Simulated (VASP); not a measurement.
# Lu (Im-3m) in VASP: a series of runs

Runs on Lu. Level: PBEsol. Tasks: relaxation of cell and atoms.

Program: VASP 6.6.1. These are calculated values, not measurements. Logs are shortened: lines on timing, memory, paths and dates and some standing lists are left out, and cuts for length are marked.

### Step 1. The cell of the first run

Symmetry: Im-3m, No. 229, cubic system. Conventional cell: a = 3.908 Å, b = 3.908 Å, c = 3.908 Å, α = 90.00°, β = 90.00°, γ = 90.00°. Lu (site symmetry m-3m) has 14 Lu at 3.38 to 3.91 Å within 4.4 Å.

This isn't the form of Lu at room conditions, which is hcp.

### Step 2. Relaxation of cell and atoms, PBEsol

The input, INCAR:

```
  PREC = Accurate
  ENCUT = 600
  EDIFF = 1E-6
  ISMEAR = -1
  SIGMA = 0.1
  LREAL = F
  LASPH = T
  NELM = 80
  ALGO = Normal
  ISIF = 3
  LWAVE = F
  LCHARG = F
  GGA = PS
  IBRION = 2
  NSW = 80
  EDIFFG = -0.03
```

The input, KPOINTS:

```
regular mesh
0
Gamma
  9 9 9
```

The input, POSCAR:

```
Lu
1.0
    3.3846130000      0.0000000000      0.0000000000
   -1.1282042980      3.1910437511      0.0000000000
   -1.1282042980     -1.5955218006      2.7635249964
Lu
1
Direct
    0.0000000000      0.0000000000      0.0000000000
```

Potentials or basis: VASP PAW PBE potentials, release 64 (Lu).

The run is started by

```console
> cat potpaw_PBE.64/Lu/POTCAR > POTCAR
> mpirun -np 1 vasp_std > vasp.out
```

OUTCAR:

```text
PREC = Accurate
   ENCUT = 600
   EDIFF = 1E-6
   ISMEAR = -1
   LREAL = F
   LASPH = T
   NELM = 80
   ISIF = 3
   GGA = PS
   IBRION = 2
   NSW = 80
   EDIFFG = -0.03

 ion  position               nearest neighbor table
   1  0.000  0.000  0.000-

  LATTYP: Found a body centered cubic cell.
 ALAT       =     3.9082144533

  Lattice vectors:

 A1 = (   3.3846130000,   0.0000000000,   0.0000000000)
 A2 = (  -1.1282042980,   3.1910437511,   0.0000000000)
 A3 = (  -1.1282042980,  -1.5955218006,   2.7635249964)

Analysis of symmetry for initial positions (statically):
=====================================================================
 Subroutine PRICEL returns:
 Original cell was already a primitive cell.

 Routine SETGRP: Setting up the symmetry group for a
 body centered cubic supercell.

 Subroutine GETGRP returns: Found 48 space group operations
 (whereof 48 operations were pure point group operations)
 out of a pool of 48 trial point group operations.

The static configuration has the point symmetry O_h .

Analysis of symmetry for dynamics (positions and initial velocities):
=====================================================================
 Subroutine PRICEL returns:
 Original cell was already a primitive cell.

 Routine SETGRP: Setting up the symmetry group for a
 body centered cubic supercell.

 Subroutine GETGRP returns: Found 48 space group operations
 (whereof 48 operations were pure point group operations)
 out of a pool of 48 trial point group operations.

The dynamic configuration has the point symmetry O_h .

 Subroutine INISYM returns: Found 48 space group operations
 (whereof 48 operations are pure point group operations),
 and found     1 'primitive' translations

----------------------------------------------------------------------------------------

                                     Primitive cell

  volume of cell :      29.8473

  direct lattice vectors                    reciprocal lattice vectors
     3.384613000  0.000000000  0.000000000     0.295454754  0.104459026  0.180928335
    -1.128204298  3.191043751  0.000000000     0.000000000  0.313377089  0.180928335
    -1.128204298 -1.595521801  2.763524996     0.000000000  0.000000000  0.361856687

  length of vectors
     3.384613000  3.384613000  3.384613000     0.361856687  0.361856687  0.361856687

  position of ions in fractional coordinates (direct lattice)
     0.000000000  0.000000000  0.000000000

  ion indices of the primitive-cell ions
   primitive index   ion index
                 1           1

----------------------------------------------------------------------------------------

 KPOINTS: regular mesh

Automatic generation of k-mesh.
 Grid dimensions read from file:
 generate k-points for:    9    9    9

 Generating k-lattice:

  Cartesian coordinates                     Fractional coordinates (reciprocal lattice)
     0.032828306  0.011606558  0.020103148     0.111111111 -0.000000000 -0.000000000
     0.000000000  0.034819677  0.020103148     0.000000000  0.111111111 -0.000000000
     0.000000000  0.000000000  0.040206299     0.000000000  0.000000000  0.111111111

  Length of vectors
     0.040206299  0.040206299  0.040206299

  Shift w.r.t. Gamma in fractional coordinates (k-lattice)
     0.000000000  0.000000000  0.000000000

 Subroutine IBZKPT returns following result:
 ===========================================

 Found     35 irreducible k-points:

 Following reciprocal coordinates:
            Coordinates               Weight
  0.000000  0.000000  0.000000      1.000000
  0.111111  0.000000  0.000000     12.000000
  0.222222  0.000000  0.000000     12.000000
  0.333333  0.000000  0.000000     12.000000
  0.444444  0.000000  0.000000     12.000000
  0.111111  0.111111  0.000000     24.000000
[... 16 lines left out ...]
 -0.333333  0.444444  0.111111     48.000000
 -0.444444 -0.444444  0.111111     24.000000
 [... further k-points ...]
   k-points           NKPTS =     35   k-points in BZ     NKDIM =     35   number of bands    NBANDS=     16
   number of dos      NEDOS =    301   number of ions     NIONS =      1
   total plane-waves  NPLWV =  21952
   dimension x,y,z NGX =    28 NGY =   28 NGZ =   28
   dimension x,y,z NGXF=    56 NGYF=   56 NGZF=   56
   ions per type =               1
   NGX,Y,Z   is equivalent  to a cutoff of  13.75, 13.75, 13.75 a.u.
   NGXF,Y,Z  is equivalent  to a cutoff of  27.51, 27.51, 27.51 a.u.
 SYSTEM =  unknown system
   PREC   = accura    normal or accurate (medium, high low for compatibility)
   ISTART =      0    job   : 0-new  1-cont  2-samecut
   ICHARG =      2    charge: 1-file 2-atom 10-const
   ISPIN  =      1    spin polarized calculation?
   LNONCOLLINEAR =      F non collinear calculations
   LSORBIT =      F    spin-orbit coupling
   LASPH  =      T    aspherical Exc in radial PAW
   ENCUT  =  600.0 eV  44.10 Ry    6.64 a.u.   6.76  6.76  6.76*2*pi/ulx,y,z
   NELM   =     80;   NELMIN=  2; NELMDL= -5     # of ELM steps
   EDIFF  = 0.1E-05   stopping-criterion for ELM
   LREAL  =      F    real-space projection
   EDIFFG = -.3E-01   stopping-criterion for IOM
   NSW    =     80    number of steps for IOM
   IBRION =      2    ionic relax: 0-MD 1-quasi-New 2-CG
   NFREE  =      1    steps in history (QN), initial steepest desc. (CG)
   ISIF   =      3    stress and relaxation
   ISYM   =      2    0-nonsym 1-usesym 2-fastsym
   POTIM  = 0.5000    time-step for ionic-motion
   TEBEG  =    0.0;   TEEND  =   0.0 temperature during run
   PSTRESS=    0.0 pullay stress
   NELECT =      25.0000    total number of electrons
   NUPDOWN=      -1.0000    fix difference up-down
   EMIN   =  10.00;   EMAX   =-10.00  energy-range for DOS
   EFERMI =   0.00;   METHOD = LEGACY
   ISMEAR =    -1;   SIGMA  =   0.10  broadening in eV -4-tet -1-fermi 0-gaus
   EFERMI_NEDOS =   21; number of points for ismear=-14 and -15
   IALGO  =     38    algorithm
   IMIX   =      4    mixing-type and parameters
     AMIX     =   0.40;   BMIX     =  1.00
     AMIX_MAG =   1.60;   BMIX_MAG =  1.00
  volume/ion in A,a.u.               =      29.85       201.42
  Fermi-wavevector in a.u.,A,eV,Ry     =   1.543191  2.916209 32.401451  2.381439
  Thomas-Fermi vector in A             =   2.648889
   LORBIT       =      0    0 simple, 1 ext, 2 COOP (PROOUT), +10 PAW based schemes
   GGA     = PS    functional components
   LHFCALC =     F    Hartree Fock is set to
   AEXX    =    0.0000 exact exchange contribution
   IVDW    =     0    specifies the selected vdW correction
   LEPSILON=     F    determine dielectric tensor
   LRPA    =     F    only Hartree local field effects (RPA)
 conjugate gradient relaxation of ions
 non-spin polarized calculation
  energy-cutoff  :      600.00
  volume of cell :       29.85
 maximum number of plane-waves:      1009
   NGX = 13   NGY = 13   NGZ = 13

--------------------------------------- Ionic step        1  -------------------------------------------

 number of electron      24.9999996 magnetization

 Free energy of the ion-electron system (eV)
  ---------------------------------------------------
  ext. energy  EPLUGINS =         0.00000000
  ---------------------------------------------------
  free energy    TOTEN  =        -4.82083558 eV

  energy without entropy =       -4.74932652  energy(sigma->0) =       -4.78508105

------------------------ aborting loop because EDIFF is reached ----------------------------------------

  FORCE on cell =-STRESS in cart. coord.  units (eV):
  Direction    XX          YY          ZZ          XY          YZ          ZX
  --------------------------------------------------------------------------------------
  -------------------------------------------------------------------------------------
  Total       -0.4302783     -0.4302783     -0.4302784     -0.0000000     -0.0000000     -0.0000000
  in kB      -23.0969635    -23.0969637    -23.0969644     -0.0000003     -0.0000006     -0.0000004
  external PRESSURE =     -23.0969639 kB  Pullay stress =       0.0000000 kB

 VOLUME and BASIS-vectors are now :
 -----------------------------------------------------------------------------
  energy-cutoff  :      600.00
  volume of cell :       29.85
      direct lattice vectors                 reciprocal lattice vectors
     3.384613000  0.000000000  0.000000000     0.295454754  0.104459026  0.180928335
    -1.128204298  3.191043751  0.000000000     0.000000000  0.313377089  0.180928335
    -1.128204298 -1.595521801  2.763524996     0.000000000  0.000000000  0.361856687

 POSITION                                       TOTAL-FORCE (eV/Angst)
 -----------------------------------------------------------------------------------
      0.00000      0.00000      0.00000        -0.000000     -0.000000      0.000000
 -----------------------------------------------------------------------------------
    total drift:                                0.000000      0.000000      0.000000

  FREE ENERGIE OF THE ION-ELECTRON SYSTEM (eV)
  ---------------------------------------------------
  free  energy   TOTEN  =        -4.8208355826 eV

  energy  without entropy=       -4.7493265225  energy(sigma->0) =       -4.78508105

--------------------------------------- Ionic step        2  -------------------------------------------

 number of electron      25.0000003 magnetization

 Free energy of the ion-electron system (eV)
  ---------------------------------------------------
  ext. energy  EPLUGINS =         0.00000000
  ---------------------------------------------------
  free energy    TOTEN  =        -4.83493264 eV

  energy without entropy =       -4.76533503  energy(sigma->0) =       -4.80013383

 E-fermi :   2.3838     XC(G=0): -10.9672

 val. band max:        2.3531137630   @ k =   0.3333   0.2222   0.1111
 cond. band min:       2.4127908583   @ k =   0.2222   0.2222   0.1111
 fundamental gap:      0.0596770953
 Fermi energy:         2.3838212719

 k-point     1 :       0.0000    0.0000    0.0000
  band No.  band energies     occupation
      1     -53.9094      2.00000
      2     -24.2961      2.00000
      3     -24.2961      2.00000
      4     -24.2961      2.00000
      5      -3.8861      2.00000
      6      -2.6838      2.00000
[... 8 lines left out ...]
     15       4.5165      0.00000
     16       6.8715      0.00000

 k-point     2 :       0.1111    0.0000    0.0000
  band No.  band energies     occupation
      1     -53.9049      2.00000
      2     -24.3661      2.00000
      3     -24.3182      2.00000
      4     -24.2963      2.00000
      5      -3.5126      2.00000
      6      -2.6804      2.00000
[... 8 lines left out ...]
     15       4.8982      0.00000
     16       6.5038      0.00000

 k-point     3 :       0.2222    0.0000    0.0000
  band No.  band energies     occupation
      1     -53.8934      2.00000
      2     -24.5390      2.00000
      3     -24.3739      2.00000
      4     -24.2968      2.00000
      5      -2.6739      2.00000
      6      -2.6589      2.00000
[... 8 lines left out ...]
     15       5.9986      0.00000
     16       6.3870      0.00000

 k-point     4 :       0.3333    0.0000    0.0000
  band No.  band energies     occupation
      1     -53.8804      2.00000
      2     -24.7281      2.00000
      3     -24.4364      2.00000
      4     -24.2975      2.00000
      5      -2.6716      2.00000
      6      -2.6427      2.00000
[... 8 lines left out ...]
     15       6.6759      0.00000
     16       7.2373      0.00000
[... 324 lines left out ...]
 k-point    22 :      -0.4444    0.4444    0.1111
  band No.  band energies     occupation
      1     -53.8685      2.00000
      2     -24.8292      2.00000
      3     -24.5022      2.00000
      4     -24.3469      2.00000
      5      -2.6679      2.00000
      6      -2.6604      2.00000
[... 8 lines left out ...]
     15       5.7627      0.00000
     16       7.7946      0.00000

 k-point    23 :      -0.3333    0.4444    0.1111
  band No.  band energies     occupation
      1     -53.8677      2.00000
      2     -24.7633      2.00000
      3     -24.5379      2.00000
      4     -24.3872      2.00000
      5      -2.6614      2.00000
      6      -2.6567      2.00000
[... 8 lines left out ...]
     15       5.6332      0.00000
     16       7.2746      0.00000

 k-point    24 :      -0.4444   -0.4444    0.1111
  band No.  band energies     occupation
      1     -53.8636      2.00000
      2     -24.8064      2.00000
      3     -24.5677      2.00000
      4     -24.3868      2.00000
      5      -2.6688      2.00000
      6      -2.6582      2.00000
[... 8 lines left out ...]
     15       5.5598      0.00000
     16       7.8516      0.00000

 [... further k-points ...]

------------------------ aborting loop because EDIFF is reached ----------------------------------------

  FORCE on cell =-STRESS in cart. coord.  units (eV):
  Direction    XX          YY          ZZ          XY          YZ          ZX
  --------------------------------------------------------------------------------------
  -------------------------------------------------------------------------------------
  Total       -0.0194637     -0.0194637     -0.0194637     -0.0000000     -0.0000000     -0.0000000
  in kB       -1.1126567     -1.1126567     -1.1126567     -0.0000000     -0.0000000     -0.0000000
  external PRESSURE =      -1.1126567 kB  Pullay stress =       0.0000000 kB

 VOLUME and BASIS-vectors are now :
 -----------------------------------------------------------------------------
  energy-cutoff  :      600.00
  volume of cell :       28.03
      direct lattice vectors                 reciprocal lattice vectors
     3.314355985 -0.000000001 -0.000000001     0.301717741  0.106673327  0.184763616
    -1.104785295  3.124804802 -0.000000001     0.000000000  0.320019990  0.184763616
    -1.104785295 -1.562402329  2.706160382     0.000000000  0.000000000  0.369527249

 POSITION                                       TOTAL-FORCE (eV/Angst)
 -----------------------------------------------------------------------------------
      2.20957      3.12480     -0.00000        -0.000000      0.000000     -0.000000
 -----------------------------------------------------------------------------------
    total drift:                               -0.000000      0.000000     -0.000000

  FREE ENERGIE OF THE ION-ELECTRON SYSTEM (eV)
  ---------------------------------------------------
  free  energy   TOTEN  =        -4.8349326364 eV

  energy  without entropy=       -4.7653350296  energy(sigma->0) =       -4.80013383

 reached required accuracy - stopping structural energy minimisation
```

It took 76 s on 1 thread of AMD EPYC 7R13, shared host; peak memory 0.15 GiB.

What came out:

```yaml
Free_energy: -4.8349 eV
Relaxed_volume: 28.03 Å³/atom
Relaxed_cell: a = 3.314 Å, b = 3.314 Å, c = 3.314 Å, α = 109.47°, β = 109.47°, γ = 109.47°
Space_group_after_relaxing_to_0.1_Å: Im-3m (No. 229)
Energy_gained_by_relaxing: 14.1 meV/atom
Ionic_steps: 2
Pressure_after_relaxing: -0.1 GPa
Band_gap_on_the_k_mesh: zero (an odd number of electrons rules out a gap without spin polarisation)
```

Step by step:
```tsv
step	energy change (eV)	largest force (eV/Å)	pressure (GPa)	volume (Å³)
1	0.0000	0.0000	-2.31	29.85
2	-0.0141	0.0000	-0.11	28.03
```

Final structure:
```yaml
crystal:
  lattice:
    - [3.31436, 0.00000, 0.00000]
    - [-1.10479, 3.12480, 0.00000]
    - [-1.10479, -1.56240, 2.70616]
  atoms:
    - { symbol: Lu, position: [0.00000, 0.00000, 0.00000] }
```

Levels at points of the mesh, in eV from the Fermi level:
```csv
k point,band 10,band 11,band 12,band 13,band 14,band 15
"(0.00, 0.00, 0.00)",-4.96,-4.96,-4.94,2.13,2.13,2.13
```

Caveat: the PAW data sets were made with another functional, which shifts forces and pressure a little; spin-orbit coupling is left out, which moves the levels of the heavy elements.

(Continued in part 2 of 2.)

The gap in the log of VASP goes by the Fermi energy; the results here count the filled bands.